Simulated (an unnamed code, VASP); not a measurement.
## C in VASP and in the unnamed code

```
CELL_PARAMETERS angstrom
1.19239 -2.06528 0.00000
1.19239 2.06528 0.00000
0.00000 0.00000 5.65596
ATOMIC_POSITIONS crystal
C 0.00000 0.50000 0.33333
C 0.50000 0.00000 0.66667
C 0.50000 0.00000 0.16667
C 0.00000 0.50000 0.83333
C 0.00000 0.00000 0.50000
C 0.50000 0.50000 0.00000
```

Alike in both runs: task single point; functional PBE; k mesh 12 × 12 × 4; occupations gaussian, width 0.1 eV; collinear spin.

|  | VASP | unnamed code |
| --- | --- | --- |
| version | VASP 6.6.1 | unnamed code |
| potentials or method | VASP PAW PBE potentials, release 64 (C) | scalar-relativistic, plane waves, PAW |
| plane-wave cutoff (eV) | 600 | 420 |
| valence electrons in the cell | 24 | 24 |

VASP gave:

| Quantity | Value |
| --- | --- |
| gap on the k mesh at the Fermi level (eV) | none |
| rms of the force components (eV/Å) | 0.027 |
| net moment per atom (μB) | 0.00 |

What did the unnamed code give for the same quantities?

gap on the k mesh at the Fermi level (eV): none; rms of the force components (eV/Å): 0.026; net moment per atom (μB): 0.00.

Atom by atom the forces differ by 0.002 eV/Å (rms over components). A gap of «none» marks a metal or a gap that the smearing closes. The unnamed code's warnings: seeded moment not kept.

How long it took:

- unnamed code: 13 s of wall time on 1 thread of an Arm Neoverse V2, started by `dft run input.yaml --threads 1 --pin off --max-ram 2560MiB --backend cpu --events-out ev --progress --plain --runs-dir out`.

Each run was timed once on a host shared with other jobs, which can slow it. A time includes anything else that the run computed. The unnamed code was a development build. These times show the scale of the cost.
